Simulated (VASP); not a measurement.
# Au (Fm-3m) in VASP: single point with PBE+D3(BJ)

Aim: the single point of Au with PBE+D3(BJ).

Everything below comes from runs of VASP 6.6.1. Logs are shortened: lines on timing, memory, paths and dates and some standing lists are left out, and cuts for length are marked.

## 1. The cell of the first run

Symmetry: Fm-3m, No. 225, cubic system. Conventional cell: a = 4.103 Å, b = 4.103 Å, c = 4.103 Å, α = 90.00°, β = 90.00°, γ = 90.00°. Au (site symmetry m-3m) has 12 Au at 2.90 Å within 3.8 Å.

## 2. Single point, PBE+D3(BJ)

INCAR reads:

```
  ALGO = Normal
  EDIFF = 1E-6
  ENCUT = 500
  GGA = PE
  GGA_COMPAT = F
  ISIF = 2
  ISMEAR = 0
  IVDW = 12
  LASPH = T
  LCHARG = F
  LREAL = F
  LWAVE = F
  NBANDS = 12
  NELM = 120
  PREC = Accurate
  SIGMA = 0.1
```

KPOINTS reads:

```
k-points
0
Gamma
  18 18 18
```

POSCAR reads:

```
Au
1.0
    0.0000000000      2.0516124950      2.0516124950
    2.0516124950      0.0000000000      2.0516124950
    2.0516124950      2.0516124950      0.0000000000
Au
1
Direct
    0.0000000000      0.0000000000      0.0000000000
```

Potentials or basis: VASP PAW PBE potentials, release 64 (Au).

Run with:

```console
> cat potpaw_PBE.64/Au/POTCAR > POTCAR
> mpirun -np 1 vasp_std > vasp.out
```

OUTCAR:

```text
EDIFF = 1E-6
   ENCUT = 500
   GGA = PE
   ISIF = 2
   ISMEAR = 0
   IVDW = 12
   LASPH = T
   LREAL = F
   NELM = 120
   PREC = Accurate
 IVDW          = 12

 ion  position               nearest neighbor table
   1  0.000  0.000  0.000-

  LATTYP: Found a face centered cubic cell.
 ALAT       =     4.1032249900

  Lattice vectors:

 A1 = (   0.0000000000,   2.0516124950,   2.0516124950)
 A2 = (   2.0516124950,   0.0000000000,   2.0516124950)
 A3 = (   2.0516124950,   2.0516124950,   0.0000000000)

Analysis of symmetry for initial positions (statically):
=====================================================================
 Subroutine PRICEL returns:
 Original cell was already a primitive cell.

 Routine SETGRP: Setting up the symmetry group for a
 face centered cubic supercell.

 Subroutine GETGRP returns: Found 48 space group operations
 (whereof 48 operations were pure point group operations)
 out of a pool of 48 trial point group operations.

The static configuration has the point symmetry O_h .

Analysis of symmetry for dynamics (positions and initial velocities):
=====================================================================
 Subroutine PRICEL returns:
 Original cell was already a primitive cell.

 Routine SETGRP: Setting up the symmetry group for a
 face centered cubic supercell.

 Subroutine GETGRP returns: Found 48 space group operations
 (whereof 48 operations were pure point group operations)
 out of a pool of 48 trial point group operations.

The dynamic configuration has the point symmetry O_h .

 Subroutine INISYM returns: Found 48 space group operations
 (whereof 48 operations are pure point group operations),
 and found     1 'primitive' translations

----------------------------------------------------------------------------------------

                                     Primitive cell

  volume of cell :      17.2709

  direct lattice vectors                    reciprocal lattice vectors
     0.000000000  2.051612495  2.051612495    -0.243710740  0.243710740  0.243710740
     2.051612495  0.000000000  2.051612495     0.243710740 -0.243710740  0.243710740
     2.051612495  2.051612495  0.000000000     0.243710740  0.243710740 -0.243710740

  length of vectors
     2.901418215  2.901418215  2.901418215     0.422119385  0.422119385  0.422119385

  position of ions in fractional coordinates (direct lattice)
     0.000000000  0.000000000  0.000000000

  ion indices of the primitive-cell ions
   primitive index   ion index
                 1           1

----------------------------------------------------------------------------------------

 KPOINTS: k-points

Automatic generation of k-mesh.
[... 79 lines left out ...]
   EMIN   =  10.00;   EMAX   =-10.00  energy-range for DOS
   EFERMI =   0.00;   METHOD = LEGACY
   ISMEAR =     0;   SIGMA  =   0.10  broadening in eV -4-tet -1-fermi 0-gaus
   EFERMI_NEDOS =   21; number of points for ismear=-14 and -15
   IALGO  =     38    algorithm
   IMIX   =      4    mixing-type and parameters
     AMIX     =   0.40;   BMIX     =  1.00
     AMIX_MAG =   1.60;   BMIX_MAG =  1.00
  volume/ion in A,a.u.               =      17.27       116.55
  Fermi-wavevector in a.u.,A,eV,Ry     =   1.408533  2.661742 26.993489  1.983966
  Thomas-Fermi vector in A             =   2.530681
   LORBIT       =      0    0 simple, 1 ext, 2 COOP (PROOUT), +10 PAW based schemes
   GGA     = PE    functional components
   LHFCALC =     F    Hartree Fock is set to
   AEXX    =    0.0000 exact exchange contribution
   IVDW    =    12    specifies the selected vdW correction
   LEPSILON=     F    determine dielectric tensor
   LRPA    =     F    only Hartree local field effects (RPA)
 non-spin polarized calculation
 Gauss-broadening in eV      SIGMA  =   0.10
  energy-cutoff  :      500.00
  volume of cell :       17.27
 maximum number of plane-waves:       452
 NGX is ok and might be reduce to    24

 number of electron      11.0000001 magnetization

 Free energy of the ion-electron system (eV)
  ---------------------------------------------------
  ext. energy  EPLUGINS =         0.00000000
  ---------------------------------------------------
  free energy    TOTEN  =        -3.20980345 eV

  energy without entropy =       -3.20847348  energy(sigma->0) =       -3.20913846

 E-fermi :   9.2257     XC(G=0): -12.6367

 val. band max:        9.2218537141   @ k =   0.5000   0.2778   0.1111
 cond. band min:       9.2350524918   @ k =   0.5000   0.1667   0.0556
 fundamental gap:      0.0131987777
 Fermi energy:         9.2257014749

 k-point     1 :       0.0000    0.0000    0.0000
  band No.  band energies     occupation
      1      -0.4619      2.00000
      2       4.6335      2.00000
      3       4.6335      2.00000
      4       4.6335      2.00000
      5       6.1129      2.00000
      6       6.1129      2.00000
      7      23.7930      0.00000
      8      27.7163      0.00000
      9      27.7163      0.00000
     10      27.7163      0.00000
     11      32.5772      0.00000
     12      37.0712      0.00000
[... 331 lines left out ...]
 k-point    24 :      -0.2222    0.0556    0.0000
  band No.  band energies     occupation
      1       1.3149      2.00000
      2       4.3776      2.00000
      3       4.9325      2.00000
      4       4.9685      2.00000
      5       6.0224      2.00000
      6       6.4932      2.00000
      7      20.7534      0.00000
      8      24.8363      0.00000
      9      27.6670      0.00000
     10      29.9771      0.00000
     11      30.5167      0.00000
     12      31.9712      0.00000

 [... further k-points ...]

------------------------ aborting loop because EDIFF is reached ----------------------------------------

 Edisp (eV)   -0.65633

 E8    (eV) :    -0.2950

  FORCE on cell =-STRESS in cart. coord.  units (eV):
  Direction    XX          YY          ZZ          XY          YZ          ZX
  --------------------------------------------------------------------------------------
  -------------------------------------------------------------------------------------
  Total      -0.03058    -0.03058    -0.03058     0.00000     0.00000    -0.00000
  in kB      -2.83698    -2.83698    -2.83698     0.00000     0.00000    -0.00000
  external pressure =       -2.84 kB  Pullay stress =        0.00 kB

 VOLUME and BASIS-vectors are now :
 -----------------------------------------------------------------------------
  energy-cutoff  :      500.00
  volume of cell :       17.27
      direct lattice vectors                 reciprocal lattice vectors
     0.000000000  2.051612495  2.051612495    -0.243710740  0.243710740  0.243710740
     2.051612495  0.000000000  2.051612495     0.243710740 -0.243710740  0.243710740
     2.051612495  2.051612495  0.000000000     0.243710740  0.243710740 -0.243710740

 POSITION                                       TOTAL-FORCE (eV/Angst)
 -----------------------------------------------------------------------------------
      0.00000      0.00000      0.00000         0.000000      0.000000      0.000000
 -----------------------------------------------------------------------------------
    total drift:                               -0.000000      0.000000     -0.000000

  FREE ENERGIE OF THE ION-ELECTRON SYSTEM (eV)
  ---------------------------------------------------
  free  energy   TOTEN  =        -3.8661340967 eV

  energy  without entropy=       -3.8648041346  energy(sigma->0) =       -3.86546912
```

Wall time 29 s (1 thread of Intel Xeon 8481C, shared host); peak memory 0.18 GiB.

Results:

```yaml
Free_energy: -3.8661 eV
Pressure: -0.3 GPa
Band_gap_on_the_k_mesh: zero (an odd number of electrons rules out a gap without spin polarisation)
Dispersion_energy_per_atom: -0.656 eV
```

Caveat: spin-orbit coupling is left out, which moves the levels of the heavy elements.
